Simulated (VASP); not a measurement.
## LiH3O2: relaxation of cell and atoms with r2SCAN+rVV10

LiH3O2:

```
CELL_PARAMETERS angstrom
3.34838 0.00000 0.00000
-1.67419 2.89978 0.00000
0.00000 0.00000 3.93542
ATOMIC_POSITIONS crystal
Li 0.00000 0.00000 0.50000
H 0.50000 0.50000 0.00000
H 0.00000 0.50000 0.00000
H 0.50000 0.00000 0.00000
O 0.66667 0.33333 0.81333
O 0.33333 0.66667 0.18667
```

```yaml
Program: VASP 6.6.1
Task: relaxation of cell and atoms
Functional: r2SCAN
Dispersion: rVV10
Potentials_or_basis: VASP PAW PBE potentials, release 64 (Li_sv, H, O)
Cutoff: 830 eV
k_mesh: 12 × 12 × 6
Occupations: fermi-dirac, width 0.03 eV
Spin: no spin polarisation
Dipole_correction: no
Further_INCAR_settings: ALGO = Normal; EDIFF = 1e-07; IBRION = 2; EDIFFG = -0.01; NSW = 100; ISIF = 3
```

- Relaxed volume: 6.15 Å³/atom
- Relaxed cell: a = 3.306 Å, b = 3.306 Å, c = 3.901 Å, α = 90.00°, β = 90.00°, γ = 120.00°
- Space group after relaxing (to 0.1 Å): P-3m1 (No. 164)
- Energy gained by relaxing: 1.5 meV/atom
- Ionic steps: 9
- Pressure after relaxing: 0.0 GPa
- Band gap on the k mesh: 6.45 eV (least direct gap 7.15 eV)

Stress tensor (GPa, compression positive):
```
-0.05  0.00  0.00
 0.00 -0.05  0.00
 0.00  0.00  0.19
```

Step by step:
| step | energy change (eV) | largest force (eV/Å) | pressure (GPa) | volume (Å³) |
| --- | --- | --- | --- | --- |
| 1 | 0.0000 | 0.1159 | -2.37 | 38.21 |
| 2 | -0.0038 | 0.2313 | -0.16 | 37.69 |
| 3 | -0.0039 | 0.1736 | -0.54 | 37.78 |
| 4 | -0.0068 | 0.1225 | -0.32 | 37.47 |
| 5 | -0.0081 | 0.0868 | -0.15 | 37.26 |
| 6 | -0.0092 | 0.0127 | 0.20 | 36.85 |
| 7 | -0.0092 | 0.0212 | 0.16 | 36.90 |
| 8 | -0.0092 | 0.0317 | -0.18 | 36.97 |
| 9 | -0.0092 | 0.0011 | 0.03 | 36.92 |

Final structure:
```
Li H O
1.0
     3.30611    0.00000    0.00000
    -1.65306    2.86318    0.00000
     0.00000    0.00000    3.90077
Li H O
1 3 2
Direct
  0.00000 0.00000 0.50000
  0.50000 0.50000 0.00000
  0.00000 0.50000 0.00000
  0.50000 0.00000 0.00000
  0.66667 0.33333 0.81002
  0.33333 0.66667 0.18998
```

Levels at points of the mesh, in eV from the valence-band top:
```tsv
k point	band 7	band 8	band 9	band 10	band 11	band 12
(0.00, 0.00, 0.00)	-0.82	-0.70	-0.70	6.45	10.26	14.25
(0.50, 0.00, 0.00)	-1.24	-1.13	-0.26	9.88	10.47	12.49
(0.00, 0.00, 0.50)	-2.50	-0.81	-0.81	7.71	10.90	12.57
(0.50, 0.00, 0.50)	-1.01	-0.75	-0.08	9.79	11.55	11.79
```

It took 66 min on 1 thread of Intel Xeon 8259CL, on a shared host, peak memory 0.44 GiB.

Caveat: the PAW data sets were made with another functional, which shifts forces and pressure a little. A k mesh can miss the band edges.
